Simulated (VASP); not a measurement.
# Mn3Si (Fm-3m) in VASP: a series of runs, part 2 of 2

VASP 6.6.1.

### 3 Single point, LDA (10.77 Å³/atom)

This run uses another cell than the first one, of 10.77 Å³/atom.

INCAR reads:

```
SYSTEM = Mn3Si
ALGO = Normal ; EDIFF = 1E-6
ENCUT = 520 ; ISIF = 2
ISMEAR = -1 ; LASPH = .True.
LCHARG = .True. ; LELF = .True.
LREAL = .False. ; LVHAR = .True.
LWAVE = .False. ; NBANDS = 30
NELM = 100 ; PREC = Accurate
SIGMA = 0.05
```

KPOINTS reads:

```
k-points
0
Gamma
  10 10 10
  0 0 0
```

POSCAR reads:

```
Mn3Si
1.0
    0.0000000000      2.7825766318      2.7825766318
    2.7825766318      0.0000000000      2.7825766318
    2.7825766318      2.7825766318      0.0000000000
Mn Si
3 1
Direct
    0.5000000000      0.5000000000      0.5000000000
    0.2500000000      0.2500000000      0.2500000000
    0.7500000000      0.7500000000      0.7500000000
    0.0000000000      0.0000000000      0.0000000000
```

Potentials or basis: VASP PAW LDA potentials, release 64 (Mn_pv, Si).

Started as:

```
> cat potpaw_LDA.64/Mn_pv/POTCAR potpaw_LDA.64/Si/POTCAR > POTCAR
> mpirun -np 1 vasp_std > vasp.out
```

OUTCAR:

```text
SYSTEM = Mn3Si
   EDIFF = 1E-6
   ENCUT = 520
   ISIF = 2
   ISMEAR = -1
   LASPH = .True.
   LREAL = .False.
   NELM = 100
   PREC = Accurate

 ion  position               nearest neighbor table
   1  0.500  0.500  0.500-   2 2.41   3 2.41   2 2.41   2 2.41   2 2.41   3 2.41   3 2.41   3 2.41
                             4 2.78   4 2.78   4 2.78   4 2.78   4 2.78   4 2.78
   2  0.250  0.250  0.250-   1 2.41   4 2.41   4 2.41   4 2.41   4 2.41   1 2.41   1 2.41   1 2.41
                             3 2.78   3 2.78   3 2.78   3 2.78   3 2.78   3 2.78
   3  0.750  0.750  0.750-   1 2.41   4 2.41   1 2.41   1 2.41   1 2.41   4 2.41   4 2.41   4 2.41
                             2 2.78   2 2.78   2 2.78   2 2.78   2 2.78   2 2.78
   4  0.000  0.000  0.000-   2 2.41   3 2.41   3 2.41   3 2.41   3 2.41   2 2.41   2 2.41   2 2.41
                             1 2.78   1 2.78   1 2.78   1 2.78   1 2.78   1 2.78

  LATTYP: Found a face centered cubic cell.
 ALAT       =     5.5651532636

  Lattice vectors:

 A1 = (   0.0000000000,   2.7825766318,   2.7825766318)
 A2 = (   2.7825766318,   0.0000000000,   2.7825766318)
 A3 = (   2.7825766318,   2.7825766318,   0.0000000000)

Analysis of symmetry for initial positions (statically):
=====================================================================
 Subroutine PRICEL returns:
 Original cell was already a primitive cell.

 Routine SETGRP: Setting up the symmetry group for a
 face centered cubic supercell.

 Subroutine GETGRP returns: Found 48 space group operations
 (whereof 48 operations were pure point group operations)
 out of a pool of 48 trial point group operations.

The static configuration has the point symmetry O_h .

Analysis of symmetry for dynamics (positions and initial velocities):
=====================================================================
 Subroutine PRICEL returns:
 Original cell was already a primitive cell.

 Routine SETGRP: Setting up the symmetry group for a
 face centered cubic supercell.

 Subroutine GETGRP returns: Found 48 space group operations
 (whereof 48 operations were pure point group operations)
 out of a pool of 48 trial point group operations.

The dynamic configuration has the point symmetry O_h .

 Subroutine INISYM returns: Found 48 space group operations
 (whereof 48 operations are pure point group operations),
 and found     1 'primitive' translations

----------------------------------------------------------------------------------------

                                     Primitive cell

  volume of cell :      43.0895

  direct lattice vectors                    reciprocal lattice vectors
     0.000000000  2.782576632  2.782576632    -0.179689571  0.179689571  0.179689571
     2.782576632  0.000000000  2.782576632     0.179689571 -0.179689571  0.179689571
     2.782576632  2.782576632  0.000000000     0.179689571  0.179689571 -0.179689571

  length of vectors
     3.935157611  3.935157611  3.935157611     0.311231466  0.311231466  0.311231466

  position of ions in fractional coordinates (direct lattice)
     0.500000000  0.500000000  0.500000000
     0.250000000  0.250000000  0.250000000
     0.750000000  0.750000000  0.750000000
     0.000000000  0.000000000  0.000000000

  ion indices of the primitive-cell ions
   primitive index   ion index
                 1           1
                 2           2
                 3           3
                 4           4

----------------------------------------------------------------------------------------

 KPOINTS: k-points

[... 29 lines left out ...]
  0.500000  0.000000  0.000000      4.000000
[... 16 lines left out ...]
  0.300000  0.300000  0.000000      6.000000
  0.400000  0.300000  0.000000     24.000000
 [... further k-points ...]
   k-points           NKPTS =     47   k-points in BZ     NKDIM =     47   number of bands    NBANDS=     30
   number of dos      NEDOS =    301   number of ions     NIONS =      4
   total plane-waves  NPLWV =  27000
   dimension x,y,z NGX =    30 NGY =   30 NGZ =   30
   dimension x,y,z NGXF=    60 NGYF=   60 NGZF=   60
   ions per type =               3   1
   NGX,Y,Z   is equivalent  to a cutoff of  12.67, 12.67, 12.67 a.u.
   NGXF,Y,Z  is equivalent  to a cutoff of  25.35, 25.35, 25.35 a.u.
 SYSTEM =  Mn3Si
   PREC   = accura    normal or accurate (medium, high low for compatibility)
   ISTART =      0    job   : 0-new  1-cont  2-samecut
   ICHARG =      2    charge: 1-file 2-atom 10-const
   ISPIN  =      1    spin polarized calculation?
   LNONCOLLINEAR =      F non collinear calculations
   LSORBIT =      F    spin-orbit coupling
   LASPH  =      T    aspherical Exc in radial PAW
   ENCUT  =  520.0 eV  38.22 Ry    6.18 a.u.   7.32  7.32  7.32*2*pi/ulx,y,z
   NELM   =    100;   NELMIN=  2; NELMDL= -5     # of ELM steps
   EDIFF  = 0.1E-05   stopping-criterion for ELM
   LREAL  =      F    real-space projection
   EDIFFG = 0.1E-04   stopping-criterion for IOM
   NSW    =      0    number of steps for IOM
   IBRION =     -1    ionic relax: 0-MD 1-quasi-New 2-CG
   NFREE  =      0    steps in history (QN), initial steepest desc. (CG)
   ISIF   =      2    stress and relaxation
   ISYM   =      2    0-nonsym 1-usesym 2-fastsym
   POTIM  = 0.5000    time-step for ionic-motion
   TEBEG  =    0.0;   TEEND  =   0.0 temperature during run
   PSTRESS=    0.0 pullay stress
   NELECT =      43.0000    total number of electrons
   NUPDOWN=      -1.0000    fix difference up-down
   EMIN   =  10.00;   EMAX   =-10.00  energy-range for DOS
   EFERMI =   0.00;   METHOD = LEGACY
   ISMEAR =    -1;   SIGMA  =   0.05  broadening in eV -4-tet -1-fermi 0-gaus
   EFERMI_NEDOS =   21; number of points for ismear=-14 and -15
   IALGO  =     38    algorithm
   IMIX   =      4    mixing-type and parameters
     AMIX     =   0.40;   BMIX     =  1.00
     AMIX_MAG =   1.60;   BMIX_MAG =  1.00
  volume/ion in A,a.u.               =      10.77        72.70
  Fermi-wavevector in a.u.,A,eV,Ry     =   1.635964  3.091524 36.414354  2.676380
  Thomas-Fermi vector in A             =   2.727350
   LORBIT       =      0    0 simple, 1 ext, 2 COOP (PROOUT), +10 PAW based schemes
   GGA     = CA    functional components
   LHFCALC =     F    Hartree Fock is set to
   AEXX    =    0.0000 exact exchange contribution
   IVDW    =     0    specifies the selected vdW correction
   LEPSILON=     F    determine dielectric tensor
   LRPA    =     F    only Hartree local field effects (RPA)
 non-spin polarized calculation
  energy-cutoff  :      520.00
  volume of cell :       43.09
 maximum number of plane-waves:      1211
 NGX is ok and might be reduce to    30
   NGX = 15   NGY = 15   NGZ = 15

 number of electron      42.9999973 magnetization

 Free energy of the ion-electron system (eV)
  ---------------------------------------------------
  ext. energy  EPLUGINS =         0.00000000
  ---------------------------------------------------
  free energy    TOTEN  =       -37.50631838 eV

  energy without entropy =      -37.45280185  energy(sigma->0) =      -37.47956011

 E-fermi :  11.3146     XC(G=0): -13.8747

 val. band max:       11.3052342968   @ k =  -0.4000   0.2000   0.0000
 cond. band min:      11.3176658258   @ k =  -0.4000   0.4000   0.0000
 fundamental gap:      0.0124315290
 Fermi energy:        11.3145515585

 k-point     1 :       0.0000    0.0000    0.0000
  band No.  band energies     occupation
      1     -36.7399      2.00000
      2     -36.7399      2.00000
      3     -36.7399      2.00000
      4     -36.1571      2.00000
      5     -36.1571      2.00000
      6     -36.1571      2.00000
[... 781 lines left out ...]
     29      16.9204      0.00000
     30      17.9104      0.00000

 [... further k-points ...]

------------------------ aborting loop because EDIFF is reached ----------------------------------------

  FORCE on cell =-STRESS in cart. coord.  units (eV):
  Direction    XX          YY          ZZ          XY          YZ          ZX
  --------------------------------------------------------------------------------------
  -------------------------------------------------------------------------------------
  Total       -3.7934502     -3.7934502     -3.7934502      0.0000000     -0.0000000      0.0000000
  in kB     -141.0501557   -141.0501557   -141.0501557      0.0000000     -0.0000000      0.0000000
  external PRESSURE =    -141.0501557 kB  Pullay stress =       0.0000000 kB

 VOLUME and BASIS-vectors are now :
 -----------------------------------------------------------------------------
  energy-cutoff  :      520.00
  volume of cell :       43.09
      direct lattice vectors                 reciprocal lattice vectors
     0.000000000  2.782576632  2.782576632    -0.179689571  0.179689571  0.179689571
     2.782576632  0.000000000  2.782576632     0.179689571 -0.179689571  0.179689571
     2.782576632  2.782576632  0.000000000     0.179689571  0.179689571 -0.179689571

 POSITION                                       TOTAL-FORCE (eV/Angst)
 -----------------------------------------------------------------------------------
      2.78258      2.78258      2.78258        -0.000000      0.000000     -0.000000
      1.39129      1.39129      1.39129        -0.000000     -0.000000      0.000000
      4.17386      4.17386      4.17386         0.000000      0.000000      0.000000
      0.00000      0.00000      0.00000        -0.000000      0.000000     -0.000000
 -----------------------------------------------------------------------------------
    total drift:                                0.000000     -0.000000      0.000000

  FREE ENERGIE OF THE ION-ELECTRON SYSTEM (eV)
  ---------------------------------------------------
  free  energy   TOTEN  =       -37.5063183757 eV

  energy  without entropy=      -37.4528018454  energy(sigma->0) =      -37.47956011
```

stdout:

```text
POSCAR found type information on POSCAR MnSi
 POSCAR found :  2 types and       4 ions
 scaLAPACK will be used
 LDA part: xc-table for (Slater(with rela. corr.)+CA(PZ))
 , standard interpolation
 POSCAR, INCAR and KPOINTS ok, starting setup
 FFT: planning ... GRIDC
 FFT: planning ... GRID_SOFT
 FFT: planning ... GRID
 WAVECAR not read
 entering main loop
```

Wall time 61 s (1 thread of Intel Xeon Platinum 8488C (Sapphire Rapids), shared host); peak memory 0.17 GiB.

What came out:

- Free energy: -37.5063 eV
- Pressure: -14.1 GPa
- Band gap on the k mesh: zero (an odd number of electrons rules out a gap without spin polarisation)

Caveat: the cell stands under tension; the run has no spin polarisation. Spin polarisation is off, so any magnetic state and its effect on volume and gap are missing.

### 4 Single point, LDA (11.24 Å³/atom)

This run uses another cell than the first one, of 11.24 Å³/atom.

INCAR reads:

```
SYSTEM = Mn3Si
PREC     = Accurate       ! precision mode
ENCUT    = 520            ! plane-wave cutoff, eV
EDIFF    = 1E-6           ! SCF threshold, eV
ISMEAR   = -1             ! smearing method
SIGMA    = 0.05           ! smearing width, eV
LREAL    = .FALSE.        ! projectors in reciprocal space
LASPH    = .TRUE.         ! aspherical terms in the spheres
NELM     = 100            ! most SCF steps
ALGO     = Normal         ! electronic algorithm
ISIF     = 2              ! what is computed and relaxed
LWAVE    = .FALSE.        ! write WAVECAR
LCHARG   = .TRUE.         ! write CHGCAR
GGA      = CA             ! functional
LELF     = .TRUE.         ! ELF
LVHAR    = .TRUE.       
NBANDS   = 30             ! bands
```

KPOINTS reads:

```
regular mesh
0
G
  10 10 10
  0 0 0
```

POSCAR reads:

```
Mn3Si
1.0
    0.0000000000      2.8223330979      2.8223330979
    2.8223330979      0.0000000000      2.8223330979
    2.8223330979      2.8223330979      0.0000000000
Mn Si
3 1
Direct
    0.5000000000      0.5000000000      0.5000000000
    0.2500000000      0.2500000000      0.2500000000
    0.7500000000      0.7500000000      0.7500000000
    0.0000000000      0.0000000000      0.0000000000
```

Started as:

```
> cat potpaw_LDA.64/Mn_pv/POTCAR potpaw_LDA.64/Si/POTCAR > POTCAR
> mpirun -np 1 vasp_std > vasp.out
```

It took 67 s on 1 thread of Intel Xeon Platinum 8488C (Sapphire Rapids), shared host; peak memory 0.18 GiB.

The run converged. Its results:

| Property | Result |
| --- | --- |
| Free energy | -37.2861 eV |
| Pressure | -23.3 GPa |
| Band gap on the k mesh | zero (an odd number of electrons rules out a gap without spin polarisation) |

Levels at points of the mesh, in eV from the Fermi level:
| k point | band 18 | band 19 | band 20 | band 21 | band 22 | band 23 | band 24 | band 25 |
| --- | --- | --- | --- | --- | --- | --- | --- | --- |
| (0.00, 0.00, 0.00) | -2.18 | 0.34 | 0.34 | 0.34 | 0.45 | 0.45 | 0.99 | 0.99 |
| (0.50, 0.00, 0.00) | -1.83 | -0.92 | -0.92 | -0.87 | 0.35 | 0.35 | 0.55 | 0.55 |
| (0.50, 0.50, 0.00) | -2.02 | -1.28 | -0.51 | -0.51 | 0.02 | 0.30 | 0.34 | 0.86 |

Caveat: the cell stands under tension; the run has no spin polarisation. Spin polarisation is off, so any magnetic state and its effect on volume and gap are missing.

### 5 Summary

| cell | gap on the mesh (eV) | pressure (GPa) |
| --- | --- | --- |
| a = 3.848 Å, angles 60.0°, 4 atoms | none | 4.8 |
| a = 3.935 Å, angles 60.0°, 4 atoms | none | -14.1 |
| a = 3.991 Å, angles 60.0°, 4 atoms | none | -23.3 |

Alike in all rows: task single point; level LDA; potentials or basis VASP PAW LDA potentials, release 64 (Mn_pv, Si); no spin polarisation; k mesh 10 × 10 × 10; cutoff (eV) 520; smearing fermi-dirac 0.05 eV.

Caveats: the run has no spin polarisation; the cell stands under tension (at least some runs); the cell stands under pressure (at least some runs).

Total energies depend on the potentials used, so only differences within one code and one set of settings carry meaning.
